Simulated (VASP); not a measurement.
A run of VASP 6.6.1:

File INCAR:

```
SYSTEM = YS
  ALGO = Normal
  EDIFF = 1E-6
  ENCUT = 400
  GGA = PS
  GGA_COMPAT = .FALSE.
  ISIF = 2
  ISMEAR = -1
  ISYM = -1
  LASPH = .TRUE.
  LCHARG = .FALSE.
  LREAL = Auto
  LWAVE = .FALSE.
  NBANDS = 82
  NELM = 120
  PREC = Accurate
  SIGMA = 0.05
```

File KPOINTS:

```
explicit points
4
Reciprocal
  0.25000000   0.25000000   0.25000000 2
  0.25000000   0.25000000   0.75000000 2
  0.25000000   0.75000000   0.25000000 2
  0.25000000   0.75000000   0.75000000 2
```

Contents of POSCAR:

```
YS
1.0
   -5.5055303665     -5.5055303665      0.0000000000
   -5.5055303665      0.0000000000     -5.5055303665
    0.0000000000     -5.5055303665     -5.5055303665
Y S
8 8
Direct
    0.2387544728      0.2590711348      0.2553521471
    0.7411888099      0.2219901478      0.2671280335
    0.2477822134      0.7553156959      0.2517741993
    0.7412896176      0.7630293941      0.2452943513
    0.2571364439      0.2527386841      0.7565537238
    0.7625796645      0.2459347983      0.7405761532
    0.2492894251      0.7415271969      0.7526854316
    0.7566530784      0.7483256336      0.7393577419
    0.5090888277      0.5095988603      0.4773661800
    0.0055570486      0.5111459410      0.5004427034
    0.4867363036     -0.0007694990      0.5068553462
    0.0078185020     -0.0047156220      0.5011524442
    0.5115510791      0.4971235862      0.0001200611
   -0.0115765414      0.4983260135     -0.0000575785
    0.5031776805      0.0109871340     -0.0010335062
    0.0024178415      0.0117669862     -0.0090315549
```

Potentials or basis: VASP PAW PBE potentials, release 64 (Y_sv, S).

Run with:

```console
$ cat potpaw_PBE.64/Y_sv/POTCAR potpaw_PBE.64/S/POTCAR > POTCAR
$ mpirun -np 1 vasp_std > vasp.out
```

Hardware: 1 thread of Intel(R) Xeon(R) 6975P-C (Granite Rapids), on a shared host.

Q: Estimate the wall time of this run.

A: Wall time 2.4 min on 1 thread of Intel(R) Xeon(R) 6975P-C (Granite Rapids), with other jobs on the host, peak memory 0.41 GiB. Counts: scf iterations 14, k points 4.
